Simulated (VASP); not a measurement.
# La2TaO2 (P-3m1) in VASP: notebook, part 2 of 2

VASP 6.6.1. Earlier steps stand in the parts before.

## 5. Relaxation of cell and atoms, PBE

This run uses another cell than the first one, of 16.96 Å³/atom.

INCAR

```
ALGO = Normal
EDIFF = 1E-6
EDIFFG = -0.04
ENCUT = 600
GGA = PE
IBRION = 2
ISIF = 3
ISMEAR = 0
LASPH = True
LCHARG = False
LREAL = False
LWAVE = False
NELM = 80
NSW = 90
PREC = Accurate
SIGMA = 0.1
```

KPOINTS

```
k-points
0
Gamma
  6 6 4
```

POSCAR

```
La2TaO2
1.0
    3.8930067500      0.0000000000      0.0000000000
   -1.9465033800      3.3714427500      0.0000000000
    0.0000000000      0.0000000000      6.4615384100
La Ta O
2 1 2
Direct
    0.6666666700      0.3333333300      0.3910000000
    0.3333333300      0.6666666700      0.6090000000
    0.0000000000      0.0000000000      0.0000000000
    0.3333333300      0.6666666700      0.2490000000
    0.6666666700      0.3333333300      0.7510000000
```

Potentials or basis: VASP PAW PBE potentials, release 64 (La, Ta_pv, O).

Launch:

```
cat potpaw_PBE.64/La/POTCAR potpaw_PBE.64/Ta_pv/POTCAR potpaw_PBE.64/O/POTCAR > POTCAR
mpirun -np 1 vasp_std > vasp.out
```

OUTCAR:

```text
EDIFF = 1E-6
   EDIFFG = -0.04
   ENCUT = 600
   GGA = PE
   IBRION = 2
   ISIF = 3
   ISMEAR = 0
   LASPH = True
   LREAL = False
   NELM = 80
   NSW = 90
   PREC = Accurate

 ion  position               nearest neighbor table
   1  0.667  0.333  0.391-   5 2.33   4 2.43   4 2.43   4 2.43   2 2.65   2 2.65   2 2.65   3 3.38
                             3 3.38   3 3.38
   2  0.333  0.667  0.609-   4 2.33   5 2.43   5 2.43   5 2.43   1 2.65   1 2.65   1 2.65   3 3.38
                             3 3.38   3 3.38
   3  0.000  0.000  0.000-   4 2.76   5 2.76   5 2.76   4 2.76   5 2.76   4 2.76   1 3.38   2 3.38
                             2 3.38   1 3.38   1 3.38   2 3.38
   4  0.333  0.667  0.249-   2 2.33   1 2.43   1 2.43   1 2.43   3 2.76   3 2.76   3 2.76
   5  0.667  0.333  0.751-   1 2.33   2 2.43   2 2.43   2 2.43   3 2.76   3 2.76   3 2.76

  LATTYP: Found a hexagonal cell.
 ALAT       =     3.8930067500
 C/A-ratio  =     1.6597809418

  Lattice vectors:

 A1 = (   3.8930067500,   0.0000000000,   0.0000000000)
 A2 = (  -1.9465033800,   3.3714427500,   0.0000000000)
 A3 = (   0.0000000000,   0.0000000000,   6.4615384100)

Analysis of symmetry for initial positions (statically):
=====================================================================
 Subroutine PRICEL returns:
 Original cell was already a primitive cell.

 Routine SETGRP: Setting up the symmetry group for a
 hexagonal supercell.

 Subroutine GETGRP returns: Found 12 space group operations
 (whereof 12 operations were pure point group operations)
 out of a pool of 24 trial point group operations.

The static configuration has the point symmetry D_3d.

Analysis of symmetry for dynamics (positions and initial velocities):
=====================================================================
 Subroutine PRICEL returns:
 Original cell was already a primitive cell.

 Routine SETGRP: Setting up the symmetry group for a
 hexagonal supercell.

 Subroutine GETGRP returns: Found 12 space group operations
 (whereof 12 operations were pure point group operations)
 out of a pool of 24 trial point group operations.

The dynamic configuration has the point symmetry D_3d.

[... 144 lines left out ...]

 number of electron      45.0000001 magnetization

 Free energy of the ion-electron system (eV)
  ---------------------------------------------------
  ext. energy  EPLUGINS =         0.00000000
  ---------------------------------------------------
  free energy    TOTEN  =       -32.32867116 eV

  energy without entropy =      -32.30021855  energy(sigma->0) =      -32.31444485

------------------------ aborting loop because EDIFF is reached ----------------------------------------

  FORCE on cell =-STRESS in cart. coord.  units (eV):
  Direction    XX          YY          ZZ          XY          YZ          ZX
  --------------------------------------------------------------------------------------
  -------------------------------------------------------------------------------------
  Total       10.1219193     10.1219193     11.4338413     -0.0000000     -0.0000000     -0.0000000
  in kB      191.2214363    191.2214371    216.0060250     -0.0000003     -0.0000000     -0.0000000
  external PRESSURE =     199.4829662 kB  Pullay stress =       0.0000000 kB
[... 98 lines left out ...]
  FREE ENERGIE OF THE ION-ELECTRON SYSTEM (eV)
  ---------------------------------------------------
  free  energy   TOTEN  =       -34.9600670167 eV

  energy  without entropy=      -34.9194851427  energy(sigma->0) =      -34.93977608

 E-fermi :   6.1742     XC(G=0):  -9.9353

 val. band max:        6.1582675546   @ k =   0.5000  -0.0000   0.0000
 cond. band min:       6.1928138554   @ k =   0.3333   0.3333   0.0000
 fundamental gap:      0.0345463009
 Fermi energy:         6.1742265426

 k-point     1 :       0.0000    0.0000    0.0000
  band No.  band energies     occupation
      1     -28.7073      2.00000
      2     -28.7073      2.00000
      3     -28.5538      2.00000
      4     -26.0640      2.00000
      5     -25.9330      2.00000
      6     -13.3164      2.00000
[... 709 lines left out ...]
     26       8.0851      0.00000
     27       8.1484      0.00000

[... ionic steps 4 to 39 ...]

--------------------------------------- Ionic step       40  -------------------------------------------

 number of electron      44.9999998 magnetization

------------------------ aborting loop because EDIFF is reached ----------------------------------------
[... 73 lines left out ...]
--------------------------------------- Ionic step       42  -------------------------------------------

 number of electron      44.9999998 magnetization

 Free energy of the ion-electron system (eV)
  ---------------------------------------------------
  ext. energy  EPLUGINS =         0.00000000
  ---------------------------------------------------
  free energy    TOTEN  =       -39.13184851 eV

  energy without entropy =      -39.10791176  energy(sigma->0) =      -39.11988013

 E-fermi :   6.5584     XC(G=0): -10.1796

 val. band max:        6.5568732394   @ k =   0.5000  -0.0000   0.0000
 cond. band min:       6.5627284802   @ k =   0.1667  -0.0000   0.5000
 fundamental gap:      0.0058552408
 Fermi energy:         6.5584201107

 k-point     1 :       0.0000    0.0000    0.0000
  band No.  band energies     occupation
      1     -28.1705      2.00000
      2     -28.1705      2.00000
      3     -28.0394      2.00000
      4     -25.4361      2.00000
      5     -25.3237      2.00000
      6     -12.6572      2.00000
[... 741 lines left out ...]
  FREE ENERGIE OF THE ION-ELECTRON SYSTEM (eV)
  ---------------------------------------------------
  free  energy   TOTEN  =       -39.1318485060 eV

  energy  without entropy=      -39.1079117611  energy(sigma->0) =      -39.11988013

 reached required accuracy - stopping structural energy minimisation
```

Run time: 28 min. Hardware: 1 thread of AMD EPYC 9R45 (Zen 5), shared host; peak memory 0.26 GiB.

What came out:

| Property | Result |
| --- | --- |
| Free energy | -39.1318 eV |
| Relaxed volume | 21.65 Å³/atom |
| Relaxed cell | a = 3.782 Å, b = 3.782 Å, c = 8.736 Å, α = 90.00°, β = 90.00°, γ = 120.00° |
| Space group after relaxing (to 0.1 Å) | P-3m1 (No. 164) |
| Energy gained by relaxing | 1360.6 meV/atom |
| Ionic steps | 42 |
| Pressure after relaxing | 0.0 GPa |
| Largest force after relaxing | 0.027 eV/Å |
| Band gap on the k mesh | zero (an odd number of electrons rules out a gap without spin polarisation) |

Forces on the atoms (eV/Å):
```
La   0.000  0.000  0.027
La   0.000  0.000 -0.027
Ta   0.000  0.000  0.000
O    0.000  0.000 -0.016
O    0.000  0.000  0.016
```

The path:
```csv
step,energy change (eV),largest force (eV/Å),pressure (GPa),volume (Å³)
1,0.0000,7.1976,19.95,84.81
3,-2.6314,2.7764,-8.46,106.44
5,-3.7471,0.5691,4.87,95.04
7,-4.1267,0.5619,2.44,105.85
9,-4.2372,0.3550,-2.94,129.08
11,-4.2243,0.6306,4.63,120.42
13,-4.3719,0.5290,-0.03,124.70
15,-4.5657,0.9676,-3.39,127.52
17,-4.6346,0.9455,-2.53,126.34
19,-4.7669,1.0676,-1.05,123.42
21,-4.8068,2.1212,8.02,112.18
23,-4.9640,1.5138,2.87,117.08
25,-5.4342,2.6754,4.88,113.67
27,-5.4453,2.9221,5.39,113.32
29,-5.9996,3.0516,0.04,119.00
31,-6.4574,0.7656,-5.28,119.92
33,-6.6696,0.5352,-3.45,114.29
35,-6.7461,0.6033,0.27,108.22
37,-6.7951,0.2107,0.31,107.97
39,-6.8026,0.0152,0.42,107.81
41,-6.8026,0.0733,-0.40,108.65
42,-6.8032,0.0275,0.00,108.23
```

Final structure:
```cif
data_structure
_symmetry_space_group_name_H-M 'P 1'
_symmetry_Int_Tables_number 1
_cell_length_a 3.7823
_cell_length_b 3.7823
_cell_length_c 8.7357
_cell_angle_alpha 90.000
_cell_angle_beta 90.000
_cell_angle_gamma 120.000
_cell_volume 108.23
loop_
_atom_site_label
_atom_site_type_symbol
_atom_site_fract_x
_atom_site_fract_y
_atom_site_fract_z
_atom_site_occupancy
La1 La 0.66667 0.33333 0.31130 1
La2 La 0.33333 0.66667 0.68870 1
Ta1 Ta 0.00000 0.00000 0.00000 1
O1 O 0.33333 0.66667 0.39701 1
O2 O 0.66667 0.33333 0.60299 1
```

Caveat: the volume moved by over 15 % at a fixed basis, so the end points are rough; spin-orbit coupling is left out, which moves the levels of the heavy elements.

## 6. Single point, PBE

This run uses another cell than the first one, of 19.66 Å³/atom.

INCAR

```
ALGO = Normal ; EDIFF = 1E-7
ENCUT = 520 ; GGA = PE
ISIF = 2 ; ISMEAR = 0
LASPH = T ; LCHARG = F
LREAL = F ; LWAVE = F
NBANDS = 30 ; NELM = 60
PREC = Accurate ; SIGMA = 0.1
```

KPOINTS

```
k-points
0
Gamma
  12 12 6
```

POSCAR

```
La2TaO2
1.0
    3.7974552198      0.0000000000      0.0000000000
   -1.8987276099      3.2886926901      0.0000000000
    0.0000000000      0.0000000000      7.8692677932
La Ta O
2 1 2
Direct
    0.6666666667      0.3333333333      0.2737726580
    0.3333333333      0.6666666667      0.7262273420
    0.0000000000      0.0000000000      0.0000000000
    0.3333333333      0.6666666667      0.0821113763
    0.6666666667      0.3333333333      0.9178886237
```

Potentials or basis: VASP PAW PBE potentials, release 64 (La, Ta_pv, O).

Launch:

```
cat potpaw_PBE.64/La/POTCAR potpaw_PBE.64/Ta_pv/POTCAR potpaw_PBE.64/O/POTCAR > POTCAR
mpirun -np 1 vasp_std > vasp.out
```

Run time: 3.7 min. Hardware: 1 thread of AMD EPYC 9R45 (Zen 5), shared host; peak memory 0.41 GiB.

The run converged. Its results:

| Quantity | Value |
| --- | --- |
| Free energy | -38.8986 eV |
| Pressure | 0.1 GPa |
| Largest force | 0.031 eV/Å |
| Band gap on the k mesh | zero (an odd number of electrons rules out a gap without spin polarisation) |

Forces in eV/Å, atoms in the order of the input:
```
La   0.000  0.000 -0.011
La   0.000  0.000  0.011
Ta   0.000  0.000  0.000
O    0.000  0.000  0.031
O    0.000  0.000 -0.031
```

Stress tensor (GPa, compression positive):
```
 0.16  0.00  0.00
 0.00  0.16  0.00
 0.00  0.00 -0.10
```

Levels at points of the mesh, in eV from the Fermi level:
```tsv
k point	band 21	band 22	band 23	band 24	band 25	band 26
(0.00, 0.00, 0.00)	-1.16	-1.16	-0.58	0.11	1.71	1.90
(0.50, 0.00, 0.00)	-0.40	-0.28	-0.24	0.76	1.49	1.63
(0.00, 0.00, 0.50)	-1.15	-1.10	-1.10	0.46	1.01	1.94
(0.50, 0.00, 0.50)	-0.38	-0.34	-0.07	0.49	0.89	1.68
```

Caveat: spin-orbit coupling is left out, which moves the levels of the heavy elements.

## 7. Overview

```tsv
task	cell	k mesh	cutoff (eV)	gap on the mesh (eV)	pressure (GPa)	relaxed volume (Å³/atom)	largest force (eV/Å)
relaxation of cell and atoms	relaxed from a = 3.814, b = 3.814, c = 7.831 Å, angles 90.0, 90.0, 120.0°, 5 atoms, atomic positions A	12 × 12 × 6	600	none	-0.1	19.66	0.01
single point	a = 3.893, b = 3.893, c = 6.462 Å, angles 90.0, 90.0, 120.0°, 5 atoms, atomic positions B	6 × 6 × 4	520	none	20.0	-	7.20
single point	a = 3.814, b = 3.814, c = 7.831 Å, angles 90.0, 90.0, 120.0°, 5 atoms, atomic positions A	6 × 6 × 4	520	none	-0.1	-	0.04
relaxation of cell and atoms	relaxed from a = 3.893, b = 3.893, c = 6.462 Å, angles 90.0, 90.0, 120.0°, 5 atoms, atomic positions B	6 × 6 × 4	600	none	0.0	21.65	0.03
single point	a = 3.797, b = 3.797, c = 7.869 Å, angles 90.0, 90.0, 120.0°, 5 atoms, atomic positions C	12 × 12 × 6	520	none	0.1	-	0.03
```

Alike in all rows: level PBE; potentials or basis VASP PAW PBE potentials, release 64 (La, Ta_pv, O); no spin polarisation; smearing gaussian 0.1 eV.

Caveats: spin-orbit coupling is left out, which moves the levels of the heavy elements; the cell stands under pressure (at least some runs); forces of over 1 eV/Å act on the atoms, so gaps and moduli don't describe the material at rest (at least some runs); the volume moved by over 15 % at a fixed basis, so the end points are rough (at least some runs).

Total energies depend on the potentials used, so only differences within one code and one set of settings carry meaning.

The gap in the log of VASP goes by the Fermi energy; the results here count the filled bands.